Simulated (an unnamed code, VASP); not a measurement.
## One calculation of ZnSe, two programs

```xyz
8
Lattice="4.0536 0.0000 0.0000 0.0000 5.7327 0.0000 0.0000 0.0000 22.0804" Properties=species:S:1:pos:R:3 pbc="T T T"
Zn    0.0000    4.7339    8.5095
Zn    2.0268    2.2828    9.8797
Zn    0.0000    5.1492   12.2007
Zn    2.0268    1.8675   13.5709
Se    2.0268    3.6117    7.8204
Se    0.0000    0.8370   10.0906
Se    2.0268    3.7033   11.9898
Se    0.0000    0.7453   14.2600
```

Alike in both runs: task single point; functional PBE; k mesh 6 × 5 × 1; occupations fermi-dirac, width 0.02 eV; no spin polarisation.

```csv
,VASP,unnamed code
version,VASP 6.6.1,unnamed code
potentials or method,"VASP PAW PBE potentials, release 64 (Zn, Se)","PAW with the unnamed code's default frozen-core files, scalar-relativistic"
plane-wave cutoff (eV),520,420
valence electrons in the cell,72,112
```

```csv
,VASP,unnamed code,unnamed code less VASP
gap on the k mesh at the Fermi level (eV),1.85,1.85,0.000
rms of the force components (eV/Å),0.010,0.001,-0.0088
```

VASP's potentials hold 72 valence electrons a cell and the unnamed code's 112, so a difference there can come from the potentials and not from the codes. The unnamed code's warnings: structure snapped to symmetry.

Time and hardware:

- unnamed code: 42 s of wall time on 3 threads of an Intel Xeon Platinum 8488C (Sapphire Rapids), started by `dft run input.yaml --threads 3 --pin off --max-ram 8192MiB --backend cpu --events-out ev --progress --plain --runs-dir out`.

Each time is that of a single run on a host shared with other jobs, which can slow it. A run may also have computed things that aren't shown. The unnamed code was a development build.
